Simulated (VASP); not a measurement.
# Sb in VASP: a series of runs

Sb is run at these levels: LDA; tasks: relaxation of shape and atoms at fixed volume.

Program: VASP 6.6.1. These are calculated values, not measurements. Logs are shortened: lines on timing, memory, paths and dates and some standing lists are left out, and cuts for length are marked.

## (1) The cell of the first run

The typed cell holds 2 atoms: a = 2.952 Å, b = 4.163 Å, c = 4.163 Å, α = 90.00°, β = 90.20°, γ = 90.00°.

This isn't the form of Sb at room conditions, which is rhombohedral.

## (2) Relaxation of shape and atoms at fixed volume, LDA (25.58 Å³/atom)

INCAR

```
SYSTEM = Sb
PREC = Accurate ; ENCUT = 500
EDIFF = 1E-7 ; ISMEAR = 0
SIGMA = 0.1 ; LREAL = .FALSE.
LASPH = .TRUE. ; NELM = 120
ALGO = Normal ; ISIF = 4
LWAVE = .FALSE. ; LCHARG = .FALSE.
IBRION = 2 ; NSW = 50
EDIFFG = -0.01 ; GGA_COMPAT = .FALSE.
NELMIN = 4
```

KPOINTS

```
regular mesh
0
G
  14 10 10
  0 0 0
```

POSCAR

```
Sb
1.0
    2.9520552002      0.0000000000      0.0078385924
    0.0000000000      4.1631417048      0.0000000000
   -0.0257167052      0.0000000000      4.1631544974
Sb
2
Direct
    1.0000493343      0.7500000000      0.7499984083
   -0.0000493343      0.2500000000      0.2500015917
```

Potentials or basis: VASP PAW LDA potentials, release 64 (Sb).

Started as:

```
$ cat potpaw_LDA.64/Sb/POTCAR > POTCAR
$ mpirun -np 1 vasp_std > vasp.out
```

OUTCAR:

```text
SYSTEM = Sb
   PREC = Accurate
   ENCUT = 500
   EDIFF = 1E-7
   ISMEAR = 0
   LREAL = .FALSE.
   LASPH = .TRUE.
   NELM = 120
   ISIF = 4
   IBRION = 2
   NSW = 50
   EDIFFG = -0.01
   NELMIN = 4

 ion  position               nearest neighbor table
   1  0.000  0.750  0.750-   2 2.94   2 2.94   2 2.94   2 2.94
   2  1.000  0.250  0.250-   1 2.94   1 2.94   1 2.94   1 2.94

  LATTYP: Found a simple monoclinic cell.
 ALAT       =     2.9520656071
 B/A-ratio  =     1.4102470131
 C/A-ratio  =     1.4102782524
 COS(beta)  =    -0.0035218365

  Lattice vectors:

 A1 = (   2.9520552002,   0.0000000000,   0.0078385924)
 A2 = (   0.0000000000,   4.1631417048,   0.0000000000)
 A3 = (  -0.0257167052,   0.0000000000,   4.1631544974)

Analysis of symmetry for initial positions (statically):
=====================================================================
 Subroutine PRICEL returns:
 Original cell was already a primitive cell.

 Routine SETGRP: Setting up the symmetry group for a
 simple monoclinic supercell.

 Subroutine GETGRP returns: Found  4 space group operations
 (whereof  2 operations were pure point group operations)
 out of a pool of  4 trial point group operations.

The static configuration has the point symmetry S_2 .
 The point group associated with its full space group is C_2h.

Analysis of symmetry for dynamics (positions and initial velocities):
=====================================================================
 Subroutine PRICEL returns:
 Original cell was already a primitive cell.

 Routine SETGRP: Setting up the symmetry group for a
 simple monoclinic supercell.

 Subroutine GETGRP returns: Found  4 space group operations
 (whereof  2 operations were pure point group operations)
 out of a pool of  4 trial point group operations.

The dynamic configuration has the point symmetry S_2 .
 The point group associated with its full space group is C_2h.

 Subroutine INISYM returns: Found  4 space group operations
 (whereof  2 operations are pure point group operations),
 and found     1 'primitive' translations

----------------------------------------------------------------------------------------

                                     Primitive cell

  volume of cell :      51.1653

  direct lattice vectors                    reciprocal lattice vectors
     2.952055200  0.000000000  0.007838592     0.338741497  0.000000000  0.002092479
     0.000000000  4.163141705  0.000000000     0.000000000  0.240203210  0.000000000
    -0.025716705  0.000000000  4.163154497    -0.000637799  0.000000000  0.240198532

  length of vectors
     2.952065607  4.163141705  4.163233925     0.338747960  0.240203210  0.240199379

  position of ions in fractional coordinates (direct lattice)
     0.000049334  0.750000000  0.749998408
     0.999950666  0.250000000  0.250001592

  ion indices of the primitive-cell ions
   primitive index   ion index
                 1           1
                 2           2

----------------------------------------------------------------------------------------

 KPOINTS: regular mesh

Automatic generation of k-mesh.
 Grid dimensions read from file:
 generate k-points for:   14   10   10

 Generating k-lattice:

  Cartesian coordinates                     Fractional coordinates (reciprocal lattice)
     0.024195821  0.000000000  0.000149463     0.071428571  0.000000000  0.000000000
     0.000000000  0.024020321  0.000000000     0.000000000  0.100000000  0.000000000
    -0.000063780  0.000000000  0.024019853     0.000000000  0.000000000  0.100000000

  Length of vectors
     0.024196283  0.024020321  0.024019938

  Shift w.r.t. Gamma in fractional coordinates (k-lattice)
     0.000000000  0.000000000  0.000000000

 Subroutine IBZKPT returns following result:
 ===========================================

 Found    432 irreducible k-points:

 Following reciprocal coordinates:
            Coordinates               Weight
  0.000000  0.000000  0.000000      1.000000
  0.071429  0.000000  0.000000      2.000000
  0.142857  0.000000  0.000000      2.000000
  0.214286  0.000000  0.000000      2.000000
  0.285714  0.000000  0.000000      2.000000
  0.357143  0.000000  0.000000      2.000000
[... 16 lines left out ...]
  0.428571  0.200000  0.000000      4.000000
  0.500000  0.200000  0.000000      2.000000
 [... further k-points ...]
   k-points           NKPTS =    432   k-points in BZ     NKDIM =    432   number of bands    NBANDS=      9
   number of dos      NEDOS =    301   number of ions     NIONS =      2
   total plane-waves  NPLWV =  21600
   dimension x,y,z NGX =    24 NGY =   30 NGZ =   30
   dimension x,y,z NGXF=    48 NGYF=   60 NGZF=   60
   ions per type =               2
   NGX,Y,Z   is equivalent  to a cutoff of  13.52, 11.98, 11.98 a.u.
   NGXF,Y,Z  is equivalent  to a cutoff of  27.03, 23.96, 23.96 a.u.
 SYSTEM =  Sb
   PREC   = accura    normal or accurate (medium, high low for compatibility)
   ISTART =      0    job   : 0-new  1-cont  2-samecut
   ICHARG =      2    charge: 1-file 2-atom 10-const
   ISPIN  =      1    spin polarized calculation?
   LNONCOLLINEAR =      F non collinear calculations
   LSORBIT =      F    spin-orbit coupling
   LASPH  =      T    aspherical Exc in radial PAW
   ENCUT  =  500.0 eV  36.75 Ry    6.06 a.u.   5.38  7.59  7.59*2*pi/ulx,y,z
   NELM   =    120;   NELMIN=  4; NELMDL= -5     # of ELM steps
   EDIFF  = 0.1E-06   stopping-criterion for ELM
   LREAL  =      F    real-space projection
   EDIFFG = -.1E-01   stopping-criterion for IOM
   NSW    =     50    number of steps for IOM
   IBRION =      2    ionic relax: 0-MD 1-quasi-New 2-CG
   NFREE  =      1    steps in history (QN), initial steepest desc. (CG)
   ISIF   =      4    stress and relaxation
   ISYM   =      2    0-nonsym 1-usesym 2-fastsym
   POTIM  = 0.5000    time-step for ionic-motion
   TEBEG  =    0.0;   TEEND  =   0.0 temperature during run
   PSTRESS=    0.0 pullay stress
   NELECT =      10.0000    total number of electrons
   NUPDOWN=      -1.0000    fix difference up-down
   EMIN   =  10.00;   EMAX   =-10.00  energy-range for DOS
   EFERMI =   0.00;   METHOD = LEGACY
   ISMEAR =     0;   SIGMA  =   0.10  broadening in eV -4-tet -1-fermi 0-gaus
   EFERMI_NEDOS =   21; number of points for ismear=-14 and -15
   IALGO  =     38    algorithm
   IMIX   =      4    mixing-type and parameters
     AMIX     =   0.40;   BMIX     =  1.00
     AMIX_MAG =   1.60;   BMIX_MAG =  1.00
  volume/ion in A,a.u.               =      25.58       172.64
  Fermi-wavevector in a.u.,A,eV,Ry     =   0.950057  1.795348 12.280735  0.902609
  Thomas-Fermi vector in A             =   2.078398
   LORBIT       =      0    0 simple, 1 ext, 2 COOP (PROOUT), +10 PAW based schemes
   GGA     = CA    functional components
   LHFCALC =     F    Hartree Fock is set to
   AEXX    =    0.0000 exact exchange contribution
   IVDW    =     0    specifies the selected vdW correction
   LEPSILON=     F    determine dielectric tensor
   LRPA    =     F    only Hartree local field effects (RPA)
 conjugate gradient relaxation of ions
 non-spin polarized calculation
 Gauss-broadening in eV      SIGMA  =   0.10
  energy-cutoff  :      500.00
  volume of cell :       51.17
 maximum number of plane-waves:      1320
 NGX is ok and might be reduce to    24

 number of electron      10.0000001 magnetization

 Free energy of the ion-electron system (eV)
  ---------------------------------------------------
  ext. energy  EPLUGINS =         0.00000000
  ---------------------------------------------------
  free energy    TOTEN  =        -9.47060514 eV

  energy without entropy =       -9.46625263  energy(sigma->0) =       -9.46842888

 E-fermi :   9.1343     XC(G=0): -10.4541

 val. band max:        9.1339899536   @ k =   0.3571   0.5000   0.0000
 cond. band min:       9.1408950043   @ k =   0.2143   0.0000   0.4000
 fundamental gap:      0.0069050507
 Fermi energy:         9.1342865798

 k-point     1 :       0.0000    0.0000    0.0000
  band No.  band energies     occupation
      1      -4.5918      2.00000
      2       1.7230      2.00000
      3       4.8524      2.00000
      4       4.8527      2.00000
      5      10.7134      0.00000
      6      12.6535      0.00000
      7      12.7435      0.00000
      8      12.7442      0.00000
      9      16.1279      0.00000

 k-point     2 :       0.0714    0.0000    0.0000
  band No.  band energies     occupation
      1      -4.5061      2.00000
      2       1.8100      2.00000
      3       4.9339      2.00000
      4       4.9342      2.00000
      5      10.7892      0.00000
      6      11.5516      0.00000
      7      12.8316      0.00000
      8      12.8317      0.00000
      9      16.2231      0.00000

 k-point     3 :       0.1429    0.0000    0.0000
  band No.  band energies     occupation
      1      -4.2504      2.00000
      2       2.0716      2.00000
      3       5.1730      2.00000
      4       5.1732      2.00000
      5       9.6127      0.00000
      6      11.0161      0.00000
      7      13.0900      0.00000
      8      13.0901      0.00000
      9      15.2506      0.00000

 k-point     4 :       0.2143    0.0000    0.0000
  band No.  band energies     occupation
      1      -3.8304      2.00000
      2       2.5102      2.00000
      3       5.5516      2.00000
      4       5.5518      2.00000
      5       7.6303      2.00000
      6      11.3923      0.00000
      7      13.2743      0.00000
      8      13.4993      0.00000
      9      13.4994      0.00000

 k-point     5 :       0.2857    0.0000    0.0000
  band No.  band energies     occupation
      1      -3.2613      2.00000
      2       3.1272      2.00000
      3       5.7805      2.00000
      4       6.0330      2.00000
      5       6.0332      2.00000
      6      11.3439      0.00000
      7      11.9124      0.00000
      8      14.0211      0.00000
      9      14.0212      0.00000

 k-point     6 :       0.3571    0.0000    0.0000
  band No.  band energies     occupation
      1      -2.5847      2.00000
      2       3.9172      2.00000
      3       4.1619      2.00000
      4       6.5481      2.00000
      5       6.5484      2.00000
      6       9.5654      0.00000
      7      12.5605      0.00000
      8      14.5839      0.00000
      9      14.5840      0.00000
[... 169 lines left out ...]
 k-point    21 :       0.2857    0.2000    0.0000
  band No.  band energies     occupation
      1      -2.9225      2.00000
      2       1.7375      2.00000
      3       6.1046      2.00000
      4       6.4557      2.00000
      5       6.9770      2.00000
      6      10.4977      0.00000
      7      12.1205      0.00000
      8      12.5540      0.00000
      9      13.2633      0.00000

 k-point    22 :       0.3571    0.2000    0.0000
  band No.  band energies     occupation
      1      -2.2453      2.00000
      2       2.4603      2.00000
      3       4.4874      2.00000
      4       6.9757      2.00000
      5       7.3782      2.00000
      6       9.0120      1.91617
      7      12.6806      0.00000
      8      13.1871      0.00000
      9      13.7788      0.00000

 k-point    23 :       0.4286    0.2000    0.0000
  band No.  band energies     occupation
      1      -1.5836      2.00000
      2       3.2158      2.00000
      3       3.2514      2.00000
      4       7.0097      2.00000
      5       7.4107      2.00000
      6       8.5603      2.00000
      7      13.1690      0.00000
      8      13.6557      0.00000
      9      13.7837      0.00000

 k-point    24 :       0.5000    0.2000    0.0000
  band No.  band energies     occupation
      1      -1.2641      2.00000
      2       2.7389      2.00000
      3       3.6214      2.00000
      4       6.5286      2.00000
      5       7.5867      2.00000
      6       8.6656      2.00000
      7      13.3402      0.00000
      8      13.3770      0.00000
      9      14.0303      0.00000

 [... further k-points ...]

------------------------ aborting loop because EDIFF is reached ----------------------------------------

  FORCE on cell =-STRESS in cart. coord.  units (eV):
  Direction    XX          YY          ZZ          XY          YZ          ZX
  --------------------------------------------------------------------------------------
  -------------------------------------------------------------------------------------
  Total        2.5603906      2.5720143      2.5716759      0.0000000      0.0000000      0.0013828
  in kB       80.1754650     80.5394475     80.5288513      0.0000000      0.0000000      0.0433011
  external PRESSURE =      80.4145879 kB  Pullay stress =       0.0000000 kB

 VOLUME and BASIS-vectors are now :
 -----------------------------------------------------------------------------
  energy-cutoff  :      500.00
  volume of cell :       51.17
      direct lattice vectors                 reciprocal lattice vectors
     2.952055200  0.000000000  0.007838592     0.338741497  0.000000000  0.002092479
     0.000000000  4.163141705  0.000000000     0.000000000  0.240203210  0.000000000
    -0.025716705  0.000000000  4.163154497    -0.000637799  0.000000000  0.240198532

 POSITION                                       TOTAL-FORCE (eV/Angst)
 -----------------------------------------------------------------------------------
     -0.01914      3.12236      3.12236        -0.000090      0.000000      0.000064
      2.94548      1.04079      1.04863         0.000090     -0.000000     -0.000064
 -----------------------------------------------------------------------------------
    total drift:                               -0.000000      0.000000      0.000000

  FREE ENERGIE OF THE ION-ELECTRON SYSTEM (eV)
  ---------------------------------------------------
  free  energy   TOTEN  =        -9.4706051351 eV

  energy  without entropy=       -9.4662526327  energy(sigma->0) =       -9.46842888

 reached required accuracy - stopping structural energy minimisation
```

It took 61 s on 1 thread of Oxide Virtual Turin-like, shared host; peak memory 0.25 GiB.

What came out:

```
Free energy             : -9.4706 eV
Pressure after relaxing : 8.0 GPa
Band gap on the k mesh  : zero (bands 5 and 6 overlap by 10.33 eV)
```

Final structure:
```xyz
2
Lattice="2.9521 0.0000 0.0078 0.0000 4.1631 0.0000 -0.0257 0.0000 4.1632" Properties=species:S:1:pos:R:3 pbc="T T T"
Sb   -0.0191    3.1224    3.1224
Sb    2.9455    1.0408    1.0486
```

Levels at points of the mesh, in eV from the Fermi level:
```tsv
k point	band 1	band 2	band 3	band 4	band 5	band 6	band 7	band 8	band 9
(0.00, 0.00, 0.00)	-13.73	-7.41	-4.28	-4.28	1.58	3.52	3.61	3.61	6.99
(0.50, 0.00, 0.00)	-10.74	-6.72	-3.67	-1.99	-1.99	-1.92	4.56	4.60	4.61
(0.00, 0.50, 0.00)	-11.65	-11.65	-1.75	-1.75	-1.05	-1.05	5.57	5.57	8.25
(0.50, 0.50, 0.00)	-8.62	-8.62	-4.80	-4.80	0.65	0.65	2.04	2.04	5.43
(0.00, 0.00, 0.50)	-11.65	-11.65	-1.75	-1.75	-1.05	-1.05	5.57	5.57	8.25
(0.50, 0.00, 0.50)	-8.62	-8.62	-4.80	-4.80	0.65	0.65	2.04	2.04	5.43
(0.00, 0.50, 0.50)	-10.70	-10.70	-6.73	-6.73	6.06	6.06	6.16	6.16	9.23
(0.50, 0.50, 0.50)	-7.46	-7.46	-4.32	-4.32	-4.26	-4.26	1.57	1.57	8.84
```

Caveat: spin-orbit coupling is left out, which moves the levels of the heavy elements.

## (3) Relaxation of shape and atoms at fixed volume, LDA (26.43 Å³/atom)

This run uses another cell than the first one, of 26.43 Å³/atom.

INCAR

```
PREC     = Accurate       # precision mode
ENCUT    = 500            # plane-wave cutoff, eV
EDIFF    = 1E-7           # SCF threshold, eV
ISMEAR   = 0              # smearing method
SIGMA    = 0.1            # smearing width, eV
LREAL    = False          # projectors in reciprocal space
LASPH    = True           # aspherical terms in the spheres
NELM     = 120            # most SCF steps
ALGO     = Normal         # electronic algorithm
ISIF     = 4              # what is computed and relaxed
LWAVE    = False          # write WAVECAR
LCHARG   = False          # write CHGCAR
IBRION   = 2              # ionic algorithm
NSW      = 50             # ionic steps
EDIFFG   = -0.01          # ionic threshold
GGA_COMPAT= False        
NELMIN   = 4
```

KPOINTS

```
Automatic mesh
0
Gamma
  14 10 10
```

POSCAR

```
Sb
1.0
    2.9816016814      0.0000000000      0.0077657402
    0.0000000000      4.2099670092      0.0000000000
   -0.0262023684      0.0000000000      4.2104297341
Sb
2
Direct
    1.0002169507      0.7500000000      0.7499896626
   -0.0002169507      0.2500000000      0.2500103374
```

Potentials or basis: VASP PAW LDA potentials, release 64 (Sb).

Started as:

```
$ cat potpaw_LDA.64/Sb/POTCAR > POTCAR
$ mpirun -np 1 vasp_std > vasp.out
```

Wall time 2 min (1 thread of Oxide Virtual Turin-like, shared host); peak memory 0.26 GiB.

The run converged. Its results:

```
Free energy               : -9.5383 eV
Energy gained by relaxing : 0.0 meV/atom
Ionic steps               : 3
Pressure after relaxing   : 4.9 GPa
Band gap on the k mesh    : zero (bands 5 and 6 overlap by 9.96 eV)
```

Final structure:
```
Sb
1.0
     2.98415    0.00000    0.00782
     0.00000    4.20821    0.00000
    -0.02615    0.00000    4.20859
Sb
2
Direct
  0.00021 0.75000 0.74999
  0.99979 0.25000 0.25001
```

Levels at points of the mesh, in eV from the Fermi level:
```csv
k point,band 3,band 4,band 5,band 6,band 7,band 8
"(0.00, 0.00, 0.00)",-4.12,-4.12,1.71,3.44,3.53,3.53
"(0.50, 0.00, 0.00)",-3.90,-1.92,-1.91,-1.85,4.61,4.65
"(0.00, 0.50, 0.00)",-1.66,-1.66,-1.03,-1.03,5.41,5.41
"(0.50, 0.50, 0.00)",-4.61,-4.61,0.64,0.64,1.90,1.90
"(0.00, 0.00, 0.50)",-1.66,-1.66,-1.03,-1.03,5.41,5.41
"(0.50, 0.00, 0.50)",-4.61,-4.61,0.64,0.64,1.90,1.90
"(0.00, 0.50, 0.50)",-6.47,-6.47,5.86,5.86,5.95,5.95
"(0.50, 0.50, 0.50)",-4.15,-4.15,-4.09,-4.09,1.71,1.71
```

Caveat: spin-orbit coupling is left out, which moves the levels of the heavy elements.
